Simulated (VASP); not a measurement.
The system is Sb.

```xyz
1
Lattice="-1.8954 1.8954 1.8954 1.8954 -1.8954 1.8954 1.8954 1.8954 -1.8954" Properties=species:S:1:pos:R:3 pbc="T T T"
Sb    0.0000    0.0000    0.0000
```

This isn't the form of Sb at room conditions, which is rhombohedral.

Base run:

| Item | Value |
| --- | --- |
| Program | VASP 6.6.1 |
| Functional | PBEsol |
| Potentials or basis | VASP PAW PBE potentials, release 64 (Sb) |
| Cutoff | 500 eV |
| k mesh | 17 × 17 × 17 |
| Occupations | fermi-dirac, width 0.05 eV |
| Spin | no spin polarisation |

Its results: band gap on the k mesh zero (an odd number of electrons rules out a gap without spin polarisation); pressure -3.0 GPa.

Task: The run is repeated on the same cell with these changes: functional from PBEsol to PBE. What comes out?

Result: Band gap on the k mesh zero (an odd number of electrons rules out a gap without spin polarisation); pressure -0.1 GPa.

PBE binds less tightly than PBEsol, so the same cell stands under more pressure.

Caveats: spin-orbit coupling is left out, which moves the levels of the heavy elements; an odd number of electrons without spin polarisation forces a metal; a magnetic or distorted state may lie lower; the PAW data sets were made with another functional, which shifts forces and pressure a little (at least some runs).

Wall times: PBE single point, 16 s on one MPI rank of Intel Xeon (Emerald Rapids); PBEsol single point, 16 s on one MPI rank of Intel Xeon 8481C. Launch command: `mpirun -np 1 vasp_std > vasp.out`. This isn't a like-for-like benchmark. The hosts were shared with other jobs.
